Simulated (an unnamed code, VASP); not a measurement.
**Si48H20CO in VASP and in the unnamed code**

```
CELL_PARAMETERS angstrom
7.68059 7.68059 0.00000
-7.68059 7.68059 0.00000
0.00000 0.00000 23.42765
ATOMIC_POSITIONS crystal
Si 0.69936 0.29908 0.40704
Si 0.82061 0.68052 0.41010
Si 0.06146 0.94360 0.40937
Si 0.30601 0.19281 0.43071
Si 0.96772 0.53690 0.44063
Si 0.21353 0.78536 0.42506
Si 0.46262 0.03373 0.44407
Si 0.55153 0.44616 0.41833
Si 0.88086 0.39043 0.37687
Si 0.87798 0.87309 0.37447
Si 0.13600 0.12675 0.37546
Si 0.37626 0.36406 0.37713
Si 0.11478 0.62443 0.37705
Si 0.37526 0.88893 0.37894
Si 0.60658 0.11814 0.37834
Si 0.62767 0.62076 0.37526
Si 0.00135 0.25254 0.32260
Si 0.00565 0.74842 0.31272
Si 0.25117 0.99660 0.31415
Si 0.49931 0.24907 0.31475
Si 0.24904 0.49807 0.32395
Si 0.49823 0.75462 0.32360
Si 0.74490 0.00174 0.32226
Si 0.75158 0.49850 0.31313
Si 0.87369 0.12648 0.26445
Si 0.87693 0.62519 0.25727
Si 0.12544 0.87687 0.25681
Si 0.37493 0.12356 0.25778
Si 0.12662 0.37478 0.26282
Si 0.37457 0.62549 0.26509
Si 0.62505 0.87371 0.26281
Si 0.62237 0.37504 0.25829
Si 0.75040 0.24949 0.20299
Si 0.74915 0.75102 0.20229
Si 0.99691 0.00326 0.20283
Si 0.24930 0.25064 0.20235
Si 0.00281 0.49794 0.20211
Si 0.25192 0.74813 0.20278
Si 0.50160 0.99767 0.20219
Si 0.49713 0.50272 0.20310
Si 0.87500 0.37500 0.14551
Si 0.87500 0.87500 0.14551
Si 0.12500 0.12500 0.14551
Si 0.37500 0.37500 0.14551
Si 0.12500 0.62500 0.14551
Si 0.37500 0.87500 0.14551
Si 0.62500 0.12500 0.14551
Si 0.62500 0.62500 0.14551
H 0.95163 0.29837 0.10671
H 0.79837 0.45163 0.10671
H 0.95163 0.79837 0.10671
H 0.79837 0.95163 0.10671
H 0.20163 0.04837 0.10671
H 0.04837 0.20163 0.10671
H 0.45163 0.29837 0.10671
H 0.29837 0.45163 0.10671
H 0.20163 0.54837 0.10671
H 0.04837 0.70163 0.10671
H 0.45163 0.79837 0.10671
H 0.29837 0.95163 0.10671
H 0.70163 0.04837 0.10671
H 0.54837 0.20163 0.10671
H 0.70163 0.54837 0.10671
H 0.54837 0.70163 0.10671
H 0.26342 0.78475 0.57759
H 0.34193 0.88576 0.52911
H 0.17953 0.90157 0.54005
H 0.25739 0.23563 0.48750
O 0.23244 0.74635 0.49315
C 0.25582 0.83475 0.53705
```

Alike in both runs: task single point; functional PBE; dispersion D4; k mesh 1 × 1 × 1; occupations gaussian, width 0.03 eV; no spin polarisation.

|  | VASP | unnamed code |
| --- | --- | --- |
| version | VASP 6.6.1 | unnamed code |
| potentials or method | VASP PAW PBE potentials, release 64 (Si, H, O, C) | scalar-relativistic, plane waves, PAW |
| plane-wave cutoff (eV) | 520 | 420 |
| valence electrons in the cell | 222 | 222 |

|  | VASP | unnamed code | unnamed code less VASP |
| --- | --- | --- | --- |
| rms of the force components (eV/Å) | 0.093 | 0.091 | -0.0026 |

Cost of the runs:

- unnamed code: 4.9 s of wall time on 1 NVIDIA H100 GPU, with 4 threads of an AMD EPYC 7R13 (Zen 3).

Each time is that of a single run on a shared host, so it is rough. A run may also have computed things that aren't shown. The unnamed code was a development build.
